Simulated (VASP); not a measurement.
**TiTe2: single point with HSE06**

The system is TiTe2, a slab with vacuum.

```
CELL_PARAMETERS angstrom
3.75681 0.00000 0.00000
-1.87841 3.25350 0.00000
0.00000 0.00000 31.57399
ATOMIC_POSITIONS crystal
Ti 0.33333 0.66667 0.28504
Te 0.66667 0.33333 0.34030
Te 0.66667 0.33333 0.22979
```

```json
{
 "Program": "VASP 6.6.1",
 "Task": "single point",
 "Functional": "HSE06",
 "Potentials or basis": "VASP PAW PBE potentials, release 64 (Ti_sv, Te)",
 "Cutoff": "520 eV",
 "k mesh": "6 × 6 × 1",
 "Occupations": "fermi-dirac, width 0.02 eV",
 "Spin": "no spin polarisation",
 "Dipole correction": "yes",
 "Grid for exact exchange (PRECFOCK)": "Normal",
 "Further INCAR settings": "ALGO = Normal; EDIFF = 1e-07; NBANDS = 19",
 "Share of exact exchange": "0.25",
 "Screening parameter": "0.2079 1/Å"
}
```

| Property | Result |
| --- | --- |
| Largest force | 0.018 eV/Å |
| Band gap on the k mesh | 1.08 eV (least direct gap 1.42 eV) |

Forces in eV/Å, atoms in the order of the input:
```
Ti   0.000  0.000  0.000
Te   0.000  0.000 -0.018
Te   0.000  0.000  0.018
```

Levels at points of the mesh, in eV from the valence-band top:
| k point | band 10 | band 11 | band 12 | band 13 | band 14 | band 15 |
| --- | --- | --- | --- | --- | --- | --- |
| (0.00, 0.00, 0.00) | -0.64 | 0.00 | 0.00 | 2.17 | 3.63 | 3.63 |
| (0.50, 0.00, 0.00) | -1.39 | -0.52 | -0.34 | 1.08 | 2.81 | 3.31 |

It took 110 min on 1 thread of Oxide Virtual Turin-like Processor, on a shared host, peak memory 0.64 GiB.

Caveat: the PAW data sets were made with another functional, which shifts forces and pressure a little; spin-orbit coupling is left out, which moves the levels of the heavy elements.
